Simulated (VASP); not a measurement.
# K16H (a cell with a defect) in VASP: a series of runs

K16H (a cell with a defect) is run at these levels: PBEsol; tasks: single point.

Program: VASP 6.6.1. These are calculated values, not measurements. Logs are shortened: lines on timing, memory, paths and dates and some standing lists are left out, and cuts for length are marked.

### 1 The cell of the first run

The cell holds a defect, 17 atoms: a = 10.460 Å, b = 10.460 Å, c = 10.460 Å, α = 90.00°, β = 90.00°, γ = 90.00°.

### 2 Single point, PBEsol

INCAR

```
PREC = Accurate ; ENCUT = 400
EDIFF = 1E-6 ; ISMEAR = -1
SIGMA = 0.1 ; LREAL = False
LASPH = True ; NELM = 120
ALGO = Normal ; ISIF = 2
LWAVE = False ; LCHARG = True
GGA = PS ; LELF = True
LVHAR = True ; NBANDS = 86
GGA_COMPAT = False
```

KPOINTS

```
Automatic mesh
0
Gamma
  2 2 2
```

POSCAR

```
K16H
1.0
   10.4600000000      0.0000000000      0.0000000000
    0.0000000000     10.4600000000      0.0000000000
    0.0000000000      0.0000000000     10.4600000000
K H
16 1
Direct
    0.0330100382     -0.0113974187      0.0000524857
    0.4635234226     -0.0033930210      0.0001014340
   -0.0143053537      0.4961595602      0.0001649140
    0.0130672084     -0.0079783939      0.5001933078
    0.2436242830      0.2693569790      0.2559298279
    0.5126114723      0.4848227533      0.0002247610
    0.4855011472      0.0016747610      0.5001471319
    0.7538520076      0.2319523901      0.2495600382
   -0.0122717973      0.5139288719      0.5000854685
    0.2536706501      0.7457325048      0.2251542065
    0.2436767686      0.2694645315      0.7443257170
    0.5103616635      0.5049015296      0.5000417782
    0.7447914914      0.7625397706      0.2423066922
    0.7538060229      0.2320576482      0.7506806883
    0.2537193117      0.7456096558      0.7750803059
    0.7447528681      0.7624281071      0.7579306883
    0.2504306883      0.8605479924      0.0001039197
```

Potentials or basis: VASP PAW PBE potentials, release 64 (K_sv, H).

The run is started by

```sh
cat potpaw_PBE.64/K_sv/POTCAR potpaw_PBE.64/H/POTCAR > POTCAR
mpirun -np 1 vasp_std > vasp.out
```

OUTCAR:

```text
PREC = Accurate
   ENCUT = 400
   EDIFF = 1E-6
   ISMEAR = -1
   LREAL = False
   LASPH = True
   NELM = 120
   ISIF = 2
   GGA = PS

 ion  position               nearest neighbor table
   1  0.033  0.989  0.000-
   2  0.464  0.997  0.000-
   3  0.986  0.496  0.000-
   4  0.013  0.992  0.500-
   5  0.244  0.269  0.256-
   6  0.513  0.485  0.000-
[... 9 lines left out ...]
  16  0.745  0.762  0.758-
  17  0.250  0.861  0.000-

  LATTYP: Found a simple cubic cell.
 ALAT       =    10.4600000000

  Lattice vectors:

 A1 = (  10.4600000000,   0.0000000000,   0.0000000000)
 A2 = (   0.0000000000,  10.4600000000,   0.0000000000)
 A3 = (   0.0000000000,   0.0000000000,  10.4600000000)

Analysis of symmetry for initial positions (statically):
=====================================================================
 Subroutine PRICEL returns:
 Original cell was already a primitive cell.

 Routine SETGRP: Setting up the symmetry group for a
 simple cubic supercell.

 Subroutine GETGRP returns: Found  1 space group operations
 (whereof  1 operations were pure point group operations)
 out of a pool of 48 trial point group operations.

The static configuration has the point symmetry C_1 .

Analysis of symmetry for dynamics (positions and initial velocities):
=====================================================================
 Subroutine PRICEL returns:
 Original cell was already a primitive cell.

 Routine SETGRP: Setting up the symmetry group for a
 simple cubic supercell.

 Subroutine GETGRP returns: Found  1 space group operations
 (whereof  1 operations were pure point group operations)
 out of a pool of 48 trial point group operations.

The dynamic configuration has the point symmetry C_1 .

 Subroutine INISYM returns: Found  1 space group operations
 (whereof  1 operations are pure point group operations),
 and found     1 'primitive' translations

----------------------------------------------------------------------------------------

                                     Primitive cell

  volume of cell :    1144.4453

  direct lattice vectors                    reciprocal lattice vectors
    10.460000000  0.000000000  0.000000000     0.095602294  0.000000000  0.000000000
     0.000000000 10.460000000  0.000000000     0.000000000  0.095602294  0.000000000
     0.000000000  0.000000000 10.460000000     0.000000000  0.000000000  0.095602294

  length of vectors
    10.460000000 10.460000000 10.460000000     0.095602294  0.095602294  0.095602294

  position of ions in fractional coordinates (direct lattice)
     0.033010038  0.988602581  0.000052486
     0.463523423  0.996606979  0.000101434
     0.985694646  0.496159560  0.000164914
     0.013067208  0.992021606  0.500193308
     0.243624283  0.269356979  0.255929828
     0.512611472  0.484822753  0.000224761
[... 9 lines left out ...]
     0.744752868  0.762428107  0.757930688
     0.250430688  0.860547992  0.000103920

  ion indices of the primitive-cell ions
   primitive index   ion index
                 1           1
                 2           2
                 3           3
                 4           4
                 5           5
                 6           6
[... 9 lines left out ...]
                16          16
                17          17

----------------------------------------------------------------------------------------

 KPOINTS: Automatic mesh

Automatic generation of k-mesh.
 Grid dimensions read from file:
 generate k-points for:    2    2    2

 Generating k-lattice:

  Cartesian coordinates                     Fractional coordinates (reciprocal lattice)
     0.047801147  0.000000000  0.000000000     0.500000000  0.000000000  0.000000000
     0.000000000  0.047801147  0.000000000     0.000000000  0.500000000  0.000000000
     0.000000000  0.000000000  0.047801147     0.000000000  0.000000000  0.500000000

  Length of vectors
     0.047801147  0.047801147  0.047801147

  Shift w.r.t. Gamma in fractional coordinates (k-lattice)
     0.000000000  0.000000000  0.000000000

 Subroutine IBZKPT returns following result:
 ===========================================

 Found      8 irreducible k-points:

 Following reciprocal coordinates:
            Coordinates               Weight
  0.000000  0.000000  0.000000      1.000000
  0.500000  0.000000  0.000000      1.000000
  0.000000  0.500000  0.000000      1.000000
  0.000000  0.000000  0.500000      1.000000
  0.500000  0.500000  0.000000      1.000000
  0.000000  0.500000  0.500000      1.000000
  0.500000  0.000000  0.500000      1.000000
  0.500000  0.500000  0.500000      1.000000
   k-points           NKPTS =      8   k-points in BZ     NKDIM =      8   number of bands    NBANDS=     86
   number of dos      NEDOS =    301   number of ions     NIONS =     17
   total plane-waves  NPLWV = 343000
   dimension x,y,z NGX =    70 NGY =   70 NGZ =   70
   dimension x,y,z NGXF=   140 NGYF=  140 NGZF=  140
   ions per type =              16   1
   NGX,Y,Z   is equivalent  to a cutoff of  11.13, 11.13, 11.13 a.u.
   NGXF,Y,Z  is equivalent  to a cutoff of  22.25, 22.25, 22.25 a.u.
 SYSTEM =  unknown system
   PREC   = accura    normal or accurate (medium, high low for compatibility)
   ISTART =      0    job   : 0-new  1-cont  2-samecut
   ICHARG =      2    charge: 1-file 2-atom 10-const
   ISPIN  =      1    spin polarized calculation?
   LNONCOLLINEAR =      F non collinear calculations
   LSORBIT =      F    spin-orbit coupling
   LASPH  =      T    aspherical Exc in radial PAW
   ENCUT  =  400.0 eV  29.40 Ry    5.42 a.u.  17.06 17.06 17.06*2*pi/ulx,y,z
   NELM   =    120;   NELMIN=  2; NELMDL= -5     # of ELM steps
   EDIFF  = 0.1E-05   stopping-criterion for ELM
   LREAL  =      F    real-space projection
   EDIFFG = 0.1E-04   stopping-criterion for IOM
   NSW    =      0    number of steps for IOM
   IBRION =     -1    ionic relax: 0-MD 1-quasi-New 2-CG
   NFREE  =      0    steps in history (QN), initial steepest desc. (CG)
   ISIF   =      2    stress and relaxation
   ISYM   =      2    0-nonsym 1-usesym 2-fastsym
   POTIM  = 0.5000    time-step for ionic-motion
   TEBEG  =    0.0;   TEEND  =   0.0 temperature during run
   PSTRESS=    0.0 pullay stress
   NELECT =     145.0000    total number of electrons
   NUPDOWN=      -1.0000    fix difference up-down
   EMIN   =  10.00;   EMAX   =-10.00  energy-range for DOS
   EFERMI =   0.00;   METHOD = LEGACY
   ISMEAR =    -1;   SIGMA  =   0.10  broadening in eV -4-tet -1-fermi 0-gaus
   EFERMI_NEDOS =   21; number of points for ismear=-14 and -15
   IALGO  =     38    algorithm
   IMIX   =      4    mixing-type and parameters
     AMIX     =   0.40;   BMIX     =  1.00
     AMIX_MAG =   1.60;   BMIX_MAG =  1.00
  volume/ion in A,a.u.               =      67.32       454.30
  Fermi-wavevector in a.u.,A,eV,Ry     =   0.822241  1.553810  9.198631  0.676080
  Thomas-Fermi vector in A             =   1.933541
   LORBIT       =      0    0 simple, 1 ext, 2 COOP (PROOUT), +10 PAW based schemes
   GGA     = PS    functional components
   LHFCALC =     F    Hartree Fock is set to
   AEXX    =    0.0000 exact exchange contribution
   IVDW    =     0    specifies the selected vdW correction
   LEPSILON=     F    determine dielectric tensor
   LRPA    =     F    only Hartree local field effects (RPA)
 non-spin polarized calculation
  energy-cutoff  :      400.00
  volume of cell :     1144.45
 maximum number of plane-waves:     20840
 NGX is ok and might be reduce to    70
   NGX = 35   NGY = 35   NGZ = 35

 number of electron     144.9999993 magnetization

 Free energy of the ion-electron system (eV)
  ---------------------------------------------------
  ext. energy  EPLUGINS =         0.00000000
  ---------------------------------------------------
  free energy    TOTEN  =       -21.48917122 eV

  energy without entropy =      -20.97203953  energy(sigma->0) =      -21.23060538

 E-fermi :  -0.1919     XC(G=0):  -5.7698

 val. band max:       -0.3678106092   @ k =   0.5000   0.5000   0.5000
 cond. band min:      -0.1569377056   @ k =   0.5000   0.5000   0.0000
 fundamental gap:      0.2108729036
 Fermi energy:        -0.1919439698

 k-point     1 :       0.0000    0.0000    0.0000
  band No.  band energies     occupation
      1     -32.1144      2.00000
      2     -32.1116      2.00000
      3     -32.1020      2.00000
      4     -32.1016      2.00000
      5     -32.0952      2.00000
      6     -32.0946      2.00000
[... 76 lines left out ...]
     83       0.6102      0.00066
     84       1.0289      0.00001

 k-point     2 :       0.5000    0.0000    0.0000
  band No.  band energies     occupation
      1     -32.1144      2.00000
      2     -32.1116      2.00000
      3     -32.1019      2.00000
      4     -32.1016      2.00000
      5     -32.0952      2.00000
      6     -32.0946      2.00000
[... 76 lines left out ...]
     83       0.7943      0.00010
     84       0.7976      0.00010

 k-point     3 :       0.0000    0.5000    0.0000
  band No.  band energies     occupation
      1     -32.1144      2.00000
      2     -32.1116      2.00000
      3     -32.1020      2.00000
      4     -32.1016      2.00000
      5     -32.0951      2.00000
      6     -32.0946      2.00000
[... 76 lines left out ...]
     83       0.7891      0.00011
     84       0.7917      0.00011

 k-point     4 :       0.0000    0.0000    0.5000
  band No.  band energies     occupation
      1     -32.1144      2.00000
      2     -32.1116      2.00000
      3     -32.1020      2.00000
      4     -32.1016      2.00000
      5     -32.0951      2.00000
      6     -32.0947      2.00000
[... 76 lines left out ...]
     83       0.7992      0.00010
     84       0.8015      0.00010

 k-point     5 :       0.5000    0.5000    0.0000
  band No.  band energies     occupation
      1     -32.1144      2.00000
      2     -32.1116      2.00000
      3     -32.1020      2.00000
      4     -32.1016      2.00000
      5     -32.0951      2.00000
      6     -32.0946      2.00000
[... 76 lines left out ...]
     83       1.0806      0.00001
     84       1.0904      0.00001

 k-point     6 :       0.0000    0.5000    0.5000
  band No.  band energies     occupation
      1     -32.1144      2.00000
      2     -32.1116      2.00000
      3     -32.1020      2.00000
      4     -32.1016      2.00000
      5     -32.0951      2.00000
      6     -32.0947      2.00000
[... 76 lines left out ...]
     83       1.0697      0.00001
     84       1.0927      0.00001

 k-point     7 :       0.5000    0.0000    0.5000
  band No.  band energies     occupation
      1     -32.1144      2.00000
      2     -32.1116      2.00000
      3     -32.1020      2.00000
      4     -32.1016      2.00000
      5     -32.0951      2.00000
      6     -32.0947      2.00000
[... 76 lines left out ...]
     83       1.0753      0.00001
     84       1.0966      0.00001

 k-point     8 :       0.5000    0.5000    0.5000
  band No.  band energies     occupation
      1     -32.1144      2.00000
      2     -32.1116      2.00000
      3     -32.1020      2.00000
      4     -32.1016      2.00000
      5     -32.0951      2.00000
      6     -32.0947      2.00000
[... 76 lines left out ...]
     83       1.1785      0.00000
     84       1.1807      0.00000
 [bands above 84 left out]

------------------------ aborting loop because EDIFF is reached ----------------------------------------

  FORCE on cell =-STRESS in cart. coord.  units (eV):
  Direction    XX          YY          ZZ          XY          YZ          ZX
  --------------------------------------------------------------------------------------
  -------------------------------------------------------------------------------------
  Total       -0.2586163     -0.1326485     -0.4939233     -0.0515417     -0.0006591     -0.0000238
  in kB       -0.3620524     -0.1857025     -0.6914727     -0.0721563     -0.0009227     -0.0000333
  external PRESSURE =      -0.4130759 kB  Pullay stress =       0.0000000 kB

 VOLUME and BASIS-vectors are now :
 -----------------------------------------------------------------------------
  energy-cutoff  :      400.00
  volume of cell :     1144.45
      direct lattice vectors                 reciprocal lattice vectors
    10.460000000  0.000000000  0.000000000     0.095602294  0.000000000  0.000000000
     0.000000000 10.460000000  0.000000000     0.000000000  0.095602294  0.000000000
     0.000000000  0.000000000 10.460000000     0.000000000  0.000000000  0.095602294

 POSITION                                       TOTAL-FORCE (eV/Angst)
 -----------------------------------------------------------------------------------
      0.34528     10.34078      0.00055        -0.001620      0.007204     -0.000035
      4.84846     10.42451      0.00106         0.004412      0.005481     -0.000075
     10.31037      5.18983      0.00173        -0.004460     -0.011680     -0.000022
      0.13668     10.37655      5.23202         0.001519     -0.003143     -0.000019
      2.54831      2.81747      2.67703         0.002880      0.000734      0.004105
      5.36192      5.07125      0.00235         0.002015     -0.004507     -0.000069
[... 9 lines left out ...]
      7.79012      7.97500      7.92795         0.002149     -0.000823      0.003065
      2.61950      9.00133      0.00109         0.000020      0.008493     -0.000177
 -----------------------------------------------------------------------------------
    total drift:                                0.000391     -0.000948      0.000305

  FREE ENERGIE OF THE ION-ELECTRON SYSTEM (eV)
  ---------------------------------------------------
  free  energy   TOTEN  =       -21.4891712205 eV

  energy  without entropy=      -20.9720395304  energy(sigma->0) =      -21.23060538
```

Wall time 6.1 min (1 thread of AMD EPYC 9R45 (Zen 5), shared host); peak memory 0.85 GiB.

Results:

```yaml
Free_energy: -21.4892 eV
Pressure: 0.0 GPa
Largest_force: 0.013 eV/Å
Band_gap_on_the_k_mesh: zero (an odd number of electrons rules out a gap without spin polarisation)
```

Forces on the atoms (eV/Å):
```
K   -0.002  0.007  0.000
K    0.004  0.005  0.000
K   -0.004 -0.012  0.000
K    0.002 -0.003  0.000
K    0.003  0.001  0.004
K    0.002 -0.005  0.000
K   -0.002 -0.008  0.000
K   -0.003 -0.001  0.007
K    0.001  0.002  0.000
K   -0.002  0.000 -0.006
K    0.003  0.001 -0.004
K    0.000  0.006  0.000
K    0.002 -0.001 -0.003
K   -0.003 -0.001 -0.007
K   -0.002  0.000  0.006
K    0.002 -0.001  0.003
H    0.000  0.008  0.000
```

Caveat: the PAW data sets were made with another functional, which shifts forces and pressure a little.

[end of part 1 of 2]

The gap in the log of VASP goes by the Fermi energy; the results here count the filled bands.